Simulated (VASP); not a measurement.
Input of a VASP 6.6.1 run:

File INCAR:

```
ALGO     = Normal         # electronic algorithm
DIPOL    = 0.5 0.5 0.649
EDIFF    = 1E-6           # SCF threshold, eV
ENCUT    = 400            # plane-wave cutoff, eV
GGA      = PS             # functional
GGA_COMPAT= F            
IDIPOL   = 3            
ISIF     = 2              # what is computed and relaxed
ISMEAR   = 0              # smearing method
IVDW     = 13             # dispersion correction
LASPH    = T              # aspherical terms in the spheres
LCHARG   = F              # write CHGCAR
LDIPOL   = T            
LREAL    = F              # projectors in reciprocal space
LWAVE    = F              # write WAVECAR
NBANDS   = 20             # bands
NELM     = 120            # most SCF steps
NELMDL   = -8           
PREC     = Accurate       # precision mode
SIGMA    = 0.04           # smearing width, eV
```

File KPOINTS:

```
k-points
0
Gamma
  12 12 1
```

The input POSCAR:

```
MoS2
1.0
    3.1251708047      0.0000000000      0.0000000000
   -1.5625854024      2.7064773081      0.0000000000
    0.0000000000      0.0000000000     25.0826816452
S Mo
2 1
Direct
    0.3333333333      0.6666666667      0.5862411715
    0.3333333333      0.6666666667      0.7121516557
    0.6666666667      0.3333333333      0.6500247309
```

Potentials or basis: VASP PAW PBE potentials, release 64 (S, Mo_sv).

Command:

```console
$ cat potpaw_PBE.64/S/POTCAR potpaw_PBE.64/Mo_sv/POTCAR > POTCAR
$ mpirun -np 1 vasp_std > vasp.out
```

Problem. What does it give for the band gap on the k mesh?

Solution. 1.86 eV (least direct gap 1.90 eV).

Problem. Predict the dispersion energy per atom.

Solution. -0.171 eV.

Forces on the atoms (eV/Å):
```
S    0.000  0.000  0.651
S    0.000  0.000 -0.015
Mo   0.000  0.000 -0.636
```

Caveat: the PAW data sets were made with another functional, which shifts forces and pressure a little.

The PBEsol+D4 single point behind this (3 atoms in its input) took 51 s (wall time) on one MPI rank of AMD EPYC 9R45 (Zen 5). The host was shared, so the time is rough.
